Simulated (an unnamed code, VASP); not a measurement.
## Ca in VASP and in the unnamed code

```xyz
1
Lattice="0.0000 2.7278 2.7278 2.7278 0.0000 2.7278 2.7278 2.7278 0.0000" Properties=species:S:1:pos:R:3 pbc="T T T"
Ca    0.0000    0.0000    0.0000
```

Alike in both runs: functional PBEsol; k mesh 18 × 18 × 18; occupations gaussian, width 0.1 eV; no spin polarisation.

The unnamed code relaxed the structure, and its values are those at the end. VASP's run is a single point on that final structure, the one shown.

```csv
,VASP,unnamed code
version,VASP 6.6.1,unnamed code
potentials or method,"VASP PAW PBE potentials, release 64 (Ca_sv)","scalar-relativistic, plane waves, PAW"
plane-wave cutoff (eV),520,420
valence electrons in the cell,10,10
```

|  | VASP | unnamed code | unnamed code less VASP |
| --- | --- | --- | --- |
| gap on the k mesh at the Fermi level (eV) | none | none | - |
| pressure (GPa) | 0.0 | 0.0 | +0.01 |

VASP's potentials were made for PBE, not for PBEsol. A gap of «none» marks a metal or a gap that the smearing closes.
